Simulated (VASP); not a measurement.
# Ir (Fm-3m) in VASP: notebook

Aim: see how the results for Ir move with the level of theory and the settings. Levels: r2SCAN, PBE, r2SCAN+D4. Tasks: single point, relaxation of cell and atoms.

All numbers are computed with VASP 6.6.1; they aren't measurements. Logs are shortened: lines on timing, memory, paths and dates and some standing lists are left out, and cuts for length are marked.

**1. The cell of the first run**

Symmetry: Fm-3m, No. 225, cubic system. Conventional cell: a = 3.844 Å, b = 3.844 Å, c = 3.844 Å, α = 90.00°, β = 90.00°, γ = 90.00°. Ir (site symmetry m-3m) has 12 Ir at 2.72 Å within 3.6 Å.

**2. Single point, r2SCAN**

POSCAR reads:

```
Ir
1.0
    2.7182807110      0.0000000000      0.0000000000
   -1.3591403555      2.3541001503      0.0000000000
    1.3591403555      0.7847000501      2.2194669065
Ir
1
Direct
    0.0000000000      0.0000000000      0.0000000000
```

INCAR.step1 reads:

```
PREC = Accurate ; ENCUT = 550
ISMEAR = 0 ; SIGMA = 0.1
LREAL = False ; LASPH = True
NELM = 120 ; NBANDS = 10
GGA = PE ; ALGO = Normal
EDIFF = 1E-5 ; LWAVE = True
LCHARG = False ; GGA_COMPAT = False
```

INCAR.step2 reads:

```
PREC = Accurate ; ENCUT = 550
EDIFF = 1E-6 ; ISMEAR = 0
SIGMA = 0.1 ; LREAL = False
LASPH = True ; NELM = 120
ALGO = Normal ; ISIF = 2
LWAVE = False ; LCHARG = False
METAGGA = R2SCAN ; LMIXTAU = True
NBANDS = 10 ; ISTART = 1
GGA_COMPAT = False
```

KPOINTS reads:

```
Automatic mesh
0
Gamma
  15 15 15
```

Potentials or basis: VASP PAW PBE potentials, release 64 (Ir).

Started as:

```sh
$ cat potpaw_PBE.64/Ir/POTCAR > POTCAR
$ cp INCAR.step1 INCAR
$ mpirun -np 1 vasp_std > vasp.out
$ cp INCAR.step2 INCAR
$ mpirun -np 1 vasp_std > vasp.out
```

OUTCAR:

```text
PREC = Accurate
   ENCUT = 550
   EDIFF = 1E-6
   ISMEAR = 0
   LREAL = False
   LASPH = True
   NELM = 120
   ISIF = 2
   METAGGA = R2SCAN
   ISTART = 1

 ion  position               nearest neighbor table
   1  0.000  0.000  0.000-

  LATTYP: Found a face centered cubic cell.
 ALAT       =     3.8442294478

  Lattice vectors:

 A1 = (  -2.7182807110,   0.0000000000,   0.0000000000)
 A2 = (  -1.3591403555,   0.7847000501,   2.2194669065)
 A3 = (  -1.3591403555,   2.3541001503,   0.0000000000)

Analysis of symmetry for initial positions (statically):
=====================================================================
 Subroutine PRICEL returns:
 Original cell was already a primitive cell.

 Routine SETGRP: Setting up the symmetry group for a
 face centered cubic supercell.

 Subroutine GETGRP returns: Found 48 space group operations
 (whereof 48 operations were pure point group operations)
 out of a pool of 48 trial point group operations.

The static configuration has the point symmetry O_h .

Analysis of symmetry for dynamics (positions and initial velocities):
=====================================================================
 Subroutine PRICEL returns:
 Original cell was already a primitive cell.

 Routine SETGRP: Setting up the symmetry group for a
 face centered cubic supercell.

 Subroutine GETGRP returns: Found 48 space group operations
 (whereof 48 operations were pure point group operations)
 out of a pool of 48 trial point group operations.

The dynamic configuration has the point symmetry O_h .

 Subroutine INISYM returns: Found 48 space group operations
 (whereof 48 operations are pure point group operations),
 and found     1 'primitive' translations

----------------------------------------------------------------------------------------

                                     Primitive cell

  volume of cell :      14.2026

  direct lattice vectors                    reciprocal lattice vectors
     2.718280711  0.000000000  0.000000000     0.367879592  0.212395382 -0.300372429
    -1.359140355  2.354100150  0.000000000     0.000000000  0.424790763 -0.150186215
     1.359140355  0.784700050  2.219466907     0.000000000  0.000000000  0.450558644

  length of vectors
     2.718280711  2.718280711  2.718280711     0.520260309  0.450558644  0.450558644

  position of ions in fractional coordinates (direct lattice)
     0.000000000  0.000000000  0.000000000

  ion indices of the primitive-cell ions
   primitive index   ion index
                 1           1

----------------------------------------------------------------------------------------

 KPOINTS: Automatic mesh

Automatic generation of k-mesh.
 Grid dimensions read from file:
 generate k-points for:   15   15   15

 Generating k-lattice:

  Cartesian coordinates                     Fractional coordinates (reciprocal lattice)
     0.024525306  0.014159692 -0.020024829     0.066666667  0.000000000  0.000000000
     0.000000000  0.028319384 -0.010012414     0.000000000  0.066666667  0.000000000
     0.000000000  0.000000000  0.030037243     0.000000000  0.000000000  0.066666667

  Length of vectors
     0.034684021  0.030037243  0.030037243

  Shift w.r.t. Gamma in fractional coordinates (k-lattice)
     0.000000000  0.000000000  0.000000000

 Subroutine IBZKPT returns following result:
 ===========================================

 Found    120 irreducible k-points:

 Following reciprocal coordinates:
            Coordinates               Weight
  0.000000  0.000000  0.000000      1.000000
  0.066667  0.000000  0.000000      6.000000
  0.133333  0.000000 -0.000000      6.000000
  0.200000  0.000000  0.000000      6.000000
  0.266667  0.000000 -0.000000      6.000000
  0.333333  0.000000  0.000000      6.000000
[... 16 lines left out ...]
  0.400000  0.133333  0.000000     24.000000
 -0.066667  0.133333 -0.000000     12.000000
 [... further k-points ...]
   k-points           NKPTS =    120   k-points in BZ     NKDIM =    120   number of bands    NBANDS=     10
   number of dos      NEDOS =    301   number of ions     NIONS =      1
   total plane-waves  NPLWV =  13824
   dimension x,y,z NGX =    24 NGY =   24 NGZ =   24
   dimension x,y,z NGXF=    48 NGYF=   48 NGZF=   48
   ions per type =               1
   NGX,Y,Z   is equivalent  to a cutoff of  14.68, 14.68, 14.68 a.u.
   NGXF,Y,Z  is equivalent  to a cutoff of  29.36, 29.36, 29.36 a.u.
 SYSTEM =  unknown system
   PREC   = accura    normal or accurate (medium, high low for compatibility)
   ISTART =      1    job   : 0-new  1-cont  2-samecut
   ICHARG =      0    charge: 1-file 2-atom 10-const
   ISPIN  =      1    spin polarized calculation?
   LNONCOLLINEAR =      F non collinear calculations
   LSORBIT =      F    spin-orbit coupling
   LASPH  =      T    aspherical Exc in radial PAW
   ENCUT  =  550.0 eV  40.42 Ry    6.36 a.u.   5.20  5.20  5.20*2*pi/ulx,y,z
   NELM   =    120;   NELMIN=  2; NELMDL=  0     # of ELM steps
   EDIFF  = 0.1E-05   stopping-criterion for ELM
   LREAL  =      F    real-space projection
   EDIFFG = 0.1E-04   stopping-criterion for IOM
   NSW    =      0    number of steps for IOM
   IBRION =     -1    ionic relax: 0-MD 1-quasi-New 2-CG
   NFREE  =      0    steps in history (QN), initial steepest desc. (CG)
   ISIF   =      2    stress and relaxation
   ISYM   =      2    0-nonsym 1-usesym 2-fastsym
   POTIM  = 0.5000    time-step for ionic-motion
   TEBEG  =    0.0;   TEEND  =   0.0 temperature during run
   PSTRESS=    0.0 pullay stress
   NELECT =       9.0000    total number of electrons
   NUPDOWN=      -1.0000    fix difference up-down
   EMIN   =  10.00;   EMAX   =-10.00  energy-range for DOS
   EFERMI =   0.00;   METHOD = LEGACY
   ISMEAR =     0;   SIGMA  =   0.10  broadening in eV -4-tet -1-fermi 0-gaus
   EFERMI_NEDOS =   21; number of points for ismear=-14 and -15
   IALGO  =     38    algorithm
   IMIX   =      4    mixing-type and parameters
     AMIX     =   0.40;   BMIX     =  1.00
     AMIX_MAG =   1.60;   BMIX_MAG =  1.00
  volume/ion in A,a.u.               =      14.20        95.84
  Fermi-wavevector in a.u.,A,eV,Ry     =   1.406154  2.657247 26.902397  1.977270
  Thomas-Fermi vector in A             =   2.528543
   LORBIT       =      0    0 simple, 1 ext, 2 COOP (PROOUT), +10 PAW based schemes
   METAGGA = R2SCAN    functional components
   LHFCALC =     F    Hartree Fock is set to
   AEXX    =    0.0000 exact exchange contribution
   IVDW    =     0    specifies the selected vdW correction
   LEPSILON=     F    determine dielectric tensor
   LRPA    =     F    only Hartree local field effects (RPA)
 non-spin polarized calculation
 Gauss-broadening in eV      SIGMA  =   0.10
  energy-cutoff  :      550.00
  volume of cell :       14.20
 maximum number of plane-waves:       432
 NGX is ok and might be reduce to    24

 number of electron       9.0000000 magnetization

 Free energy of the ion-electron system (eV)
  ---------------------------------------------------
  ext. energy  EPLUGINS =         0.00000000
  ---------------------------------------------------
  free energy    TOTEN  =       -52.37406759 eV

  energy without entropy =      -52.36921145  energy(sigma->0) =      -52.37163952

 E-fermi :  10.1696     XC(G=0): -15.3014

 val. band max:       10.1659699509   @ k =   0.3333   0.3333   0.0000
 cond. band min:      10.1753286188   @ k =   0.4000   0.1333   0.0000
 fundamental gap:      0.0093586678
 Fermi energy:        10.1696413724

 k-point     1 :       0.0000    0.0000    0.0000
  band No.  band energies     occupation
      1      -1.3769      2.00000
      2       6.1309      2.00000
      3       6.1309      2.00000
      4       6.1309      2.00000
      5       8.8241      2.00000
      6       8.8241      2.00000
      7      25.2184      0.00000
      8      31.0595      0.00000
      9      31.0595      0.00000
     10      31.0595      0.00000

 k-point     2 :       0.0667    0.0000    0.0000
  band No.  band energies     occupation
      1      -1.1025      2.00000
      2       5.9210      2.00000
      3       6.2852      2.00000
      4       6.2852      2.00000
      5       8.5872      2.00000
      6       8.9044      2.00000
      7      25.6889      0.00000
      8      30.3285      0.00000
      9      31.1570      0.00000
     10      31.1570      0.00000

 k-point     3 :       0.1333    0.0000   -0.0000
  band No.  band energies     occupation
      1      -0.3156      2.00000
      2       5.3674      2.00000
      3       6.7430      2.00000
      4       6.7430      2.00000
      5       7.9655      2.00000
      6       9.1358      2.00000
      7      27.0016      0.00000
      8      29.3975      0.00000
      9      31.2135      0.00000
     10      31.2135      0.00000

 k-point     4 :       0.2000    0.0000    0.0000
  band No.  band energies     occupation
      1       0.8391      2.00000
      2       4.6370      2.00000
      3       7.2379      2.00000
      4       7.4860      2.00000
      5       7.4860      2.00000
      6       9.4899      2.00000
      7      28.9122      0.00000
      8      29.0240      0.00000
      9      30.4551      0.00000
     10      30.4551      0.00000

 k-point     5 :       0.2667    0.0000   -0.0000
  band No.  band energies     occupation
      1       1.9553      2.00000
      2       3.8933      2.00000
      3       6.9612      2.00000
      4       8.4748      2.00000
      5       8.4748      2.00000
      6       9.9179      1.99963
      7      28.4869      0.00000
      8      28.4869      0.00000
      9      28.9983      0.00000
     10      31.1055      0.00000

 k-point     6 :       0.3333    0.0000    0.0000
  band No.  band energies     occupation
      1       2.3668      2.00000
      2       3.2542      2.00000
      3       7.8833      2.00000
      4       9.6272      2.00000
      5       9.6272      2.00000
      6      10.3515      0.01012
      7      26.0682      0.00000
      8      26.0682      0.00000
      9      27.3913      0.00000
     10      31.2634      0.00000
[... 183 lines left out ...]
 k-point    21 :       0.2667    0.1333   -0.0000
  band No.  band energies     occupation
      1       2.7026      2.00000
      2       3.6335      2.00000
      3       6.7148      2.00000
      4       8.6887      2.00000
      5      10.8966      0.00000
      6      11.0569      0.00000
      7      23.2136      0.00000
      8      26.7592      0.00000
      9      27.4179      0.00000
     10      31.9572      0.00000

 k-point    22 :       0.3333    0.1333    0.0000
  band No.  band energies     occupation
      1       2.5428      2.00000
      2       3.1933      2.00000
      3       7.9055      2.00000
      4       9.5428      2.00000
      5      11.2854      0.00000
      6      12.9685      0.00000
      7      21.0571      0.00000
      8      24.8912      0.00000
      9      24.9890      0.00000
     10      32.5563      0.00000

 k-point    23 :       0.4000    0.1333    0.0000
  band No.  band energies     occupation
      1       2.3410      2.00000
      2       2.9604      2.00000
      3       8.8827      2.00000
      4      10.1753      0.93590
      5      11.4007      0.00000
      6      14.6904      0.00000
      7      19.5005      0.00000
      8      22.9257      0.00000
      9      23.8431      0.00000
     10      33.1947      0.00000

 k-point    24 :      -0.0667    0.1333   -0.0000
  band No.  band energies     occupation
      1      -0.8378      2.00000
      2       5.8254      2.00000
      3       6.3439      2.00000
      4       6.3994      2.00000
      5       8.5284      2.00000
      6       8.8619      2.00000
      7      26.1155      0.00000
      8      29.1551      0.00000
      9      31.2364      0.00000
     10      32.2460      0.00000

 [... further k-points ...]

------------------------ aborting loop because EDIFF is reached ----------------------------------------

  FORCE on cell =-STRESS in cart. coord.  units (eV):
  Direction    XX          YY          ZZ          XY          YZ          ZX
  --------------------------------------------------------------------------------------
  -------------------------------------------------------------------------------------
  Total        0.2153994      0.2153994      0.2153994      0.0000000     -0.0000000     -0.0000000
  in kB       24.2989276     24.2989276     24.2989276      0.0000000     -0.0000000     -0.0000000
  external PRESSURE =      24.2989276 kB  Pullay stress =       0.0000000 kB

 VOLUME and BASIS-vectors are now :
 -----------------------------------------------------------------------------
  energy-cutoff  :      550.00
  volume of cell :       14.20
      direct lattice vectors                 reciprocal lattice vectors
     2.718280711  0.000000000  0.000000000     0.367879592  0.212395382 -0.300372429
    -1.359140355  2.354100150  0.000000000     0.000000000  0.424790763 -0.150186215
     1.359140355  0.784700050  2.219466907     0.000000000  0.000000000  0.450558644

 POSITION                                       TOTAL-FORCE (eV/Angst)
 -----------------------------------------------------------------------------------
      0.00000      0.00000      0.00000         0.000000      0.000000      0.000000
 -----------------------------------------------------------------------------------
    total drift:                                0.000000     -0.000000      0.000000

  FREE ENERGIE OF THE ION-ELECTRON SYSTEM (eV)
  ---------------------------------------------------
  free  energy   TOTEN  =       -52.3740675859 eV

  energy  without entropy=      -52.3692114523  energy(sigma->0) =      -52.37163952
```

Wall time 48 s (1 thread of Intel Xeon 8481C, shared host); peak memory 0.16 GiB.

What came out:

```
Free energy            : -52.3741 eV
Pressure               : 2.4 GPa
Band gap on the k mesh : zero (an odd number of electrons rules out a gap without spin polarisation)
```

Caveat: the PAW data sets were made with another functional, which shifts forces and pressure a little; spin-orbit coupling is left out, which moves the levels of the heavy elements.

**3. Single point, PBE**

INCAR reads:

```
SYSTEM = Ir
  PREC = Accurate
  ENCUT = 500
  EDIFF = 1E-6
  ISMEAR = 0
  SIGMA = 0.1
  LREAL = .FALSE.
  LASPH = .TRUE.
  NELM = 120
  ALGO = Normal
  ISIF = 2
  LWAVE = .FALSE.
  LCHARG = .FALSE.
  GGA = PE
  NBANDS = 10
  GGA_COMPAT = .FALSE.
```

KPOINTS reads:

```
Automatic mesh
0
G
  18 18 18
  0 0 0
```

POSCAR reads:

```
Ir
1.0
    0.0000000000      1.9221147240      1.9221147240
    1.9221147240      0.0000000000      1.9221147240
    1.9221147240      1.9221147240      0.0000000000
Ir
1
Direct
    0.0000000000      0.0000000000      0.0000000000
```

Potentials or basis: VASP PAW PBE potentials, release 64 (Ir).

Started as:

```sh
$ cat potpaw_PBE.64/Ir/POTCAR > POTCAR
$ mpirun -np 1 vasp_std > vasp.out
```

OUTCAR:

```text
SYSTEM = Ir
   PREC = Accurate
   ENCUT = 500
   EDIFF = 1E-6
   ISMEAR = 0
   LREAL = .FALSE.
   LASPH = .TRUE.
   NELM = 120
   ISIF = 2
   GGA = PE

 ion  position               nearest neighbor table
   1  0.000  0.000  0.000-

  LATTYP: Found a face centered cubic cell.
 ALAT       =     3.8442294480

  Lattice vectors:

 A1 = (   0.0000000000,   1.9221147240,   1.9221147240)
 A2 = (   1.9221147240,   0.0000000000,   1.9221147240)
 A3 = (   1.9221147240,   1.9221147240,   0.0000000000)

[... 489 lines left out ...]
     10      33.5874      0.00000

 [... further k-points ...]

------------------------ aborting loop because EDIFF is reached ----------------------------------------

  FORCE on cell =-STRESS in cart. coord.  units (eV):
  Direction    XX          YY          ZZ          XY          YZ          ZX
  --------------------------------------------------------------------------------------
  -------------------------------------------------------------------------------------
  Total        0.7161919      0.7161919      0.7161919     -0.0000000      0.0000000      0.0000000
  in kB       80.7926951     80.7926951     80.7926951     -0.0000000      0.0000000      0.0000000
  external PRESSURE =      80.7926951 kB  Pullay stress =       0.0000000 kB

 VOLUME and BASIS-vectors are now :
 -----------------------------------------------------------------------------
  energy-cutoff  :      500.00
  volume of cell :       14.20
      direct lattice vectors                 reciprocal lattice vectors
     0.000000000  1.922114724  1.922114724    -0.260130154  0.260130154  0.260130154
     1.922114724  0.000000000  1.922114724     0.260130154 -0.260130154  0.260130154
     1.922114724  1.922114724  0.000000000     0.260130154  0.260130154 -0.260130154

 POSITION                                       TOTAL-FORCE (eV/Angst)
 -----------------------------------------------------------------------------------
      0.00000      0.00000      0.00000         0.000000      0.000000      0.000000
 -----------------------------------------------------------------------------------
    total drift:                                0.000000      0.000000      0.000000

  FREE ENERGIE OF THE ION-ELECTRON SYSTEM (eV)
  ---------------------------------------------------
  free  energy   TOTEN  =        -8.8457336516 eV

  energy  without entropy=       -8.8405868457  energy(sigma->0) =       -8.84316025
```

Run time: 12 s. Hardware: 1 thread of Intel Xeon (Emerald Rapids), shared host; peak memory 0.15 GiB.

Results:

```
Free energy            : -8.8457 eV
Pressure               : 8.1 GPa
Band gap on the k mesh : zero (an odd number of electrons rules out a gap without spin polarisation)
```

Caveat: the cell stands under pressure; spin-orbit coupling is left out, which moves the levels of the heavy elements.

**4. Single point, r2SCAN+D4**

POSCAR reads:

```
Ir
1.0
    0.0000000000      1.9221147239      1.9221147239
    1.9221147239      0.0000000000      1.9221147239
    1.9221147239      1.9221147239      0.0000000000
Ir
1
Direct
    0.0000000000      0.0000000000      0.0000000000
```

INCAR.step1 reads:

```
SYSTEM = Ir
  PREC = Accurate
  ENCUT = 550
  ISMEAR = 0
  SIGMA = 0.1
  LREAL = .FALSE.
  LASPH = .TRUE.
  NELM = 120
  NBANDS = 10
  GGA = PE
  ALGO = Normal
  EDIFF = 1E-5
  LWAVE = .TRUE.
  LCHARG = .FALSE.
  GGA_COMPAT = .FALSE.
```

INCAR.step2 reads:

```
SYSTEM = Ir
  PREC = Accurate
  ENCUT = 550
  EDIFF = 1E-6
  ISMEAR = 0
  SIGMA = 0.1
  LREAL = .FALSE.
  LASPH = .TRUE.
  NELM = 120
  ALGO = Normal
  ISIF = 2
  LWAVE = .FALSE.
  LCHARG = .FALSE.
  METAGGA = R2SCAN
  LMIXTAU = .TRUE.
  IVDW = 13
  VDW_S6 = 1.0
  VDW_S8 = 0.6018749
  VDW_A1 = 0.51559235
  VDW_A2 = 5.77342911
  NBANDS = 10
  ISTART = 1
  GGA_COMPAT = .FALSE.
```

KPOINTS is that of step 3.

Started as:

```sh
$ cat potpaw_PBE.64/Ir/POTCAR > POTCAR
$ cp INCAR.step1 INCAR
$ mpirun -np 1 vasp_std > vasp.out
$ cp INCAR.step2 INCAR
$ mpirun -np 1 vasp_std > vasp.out
```

Wall time 71 s (1 thread of Intel Xeon 8481C, shared host); peak memory 0.17 GiB.

The run converged. Its results:

```
Free energy                : -52.6671 eV
Pressure                   : -0.2 GPa
Band gap on the k mesh     : zero (an odd number of electrons rules out a gap without spin polarisation)
Dispersion energy per atom : -0.298 eV
```

Levels at points of the mesh, in eV from the Fermi level:
```
           k point  band 1  band 2  band 3  band 4  band 5  band 6  band 7  band 8
(0.00, 0.00, 0.00)  -11.53   -4.02   -4.02   -4.02   -1.33   -1.33   15.06   20.91
(0.50, 0.00, 0.00)   -8.42   -4.17   -4.17   -0.74    0.88    0.88    7.58   14.69
(0.50, 0.50, 0.00)   -8.21   -7.63    0.79    1.51    1.51    1.74   10.97   12.27
```

Caveat: the PAW data sets were made with another functional, which shifts forces and pressure a little; spin-orbit coupling is left out, which moves the levels of the heavy elements.

(Continued in part 2 of 2.)
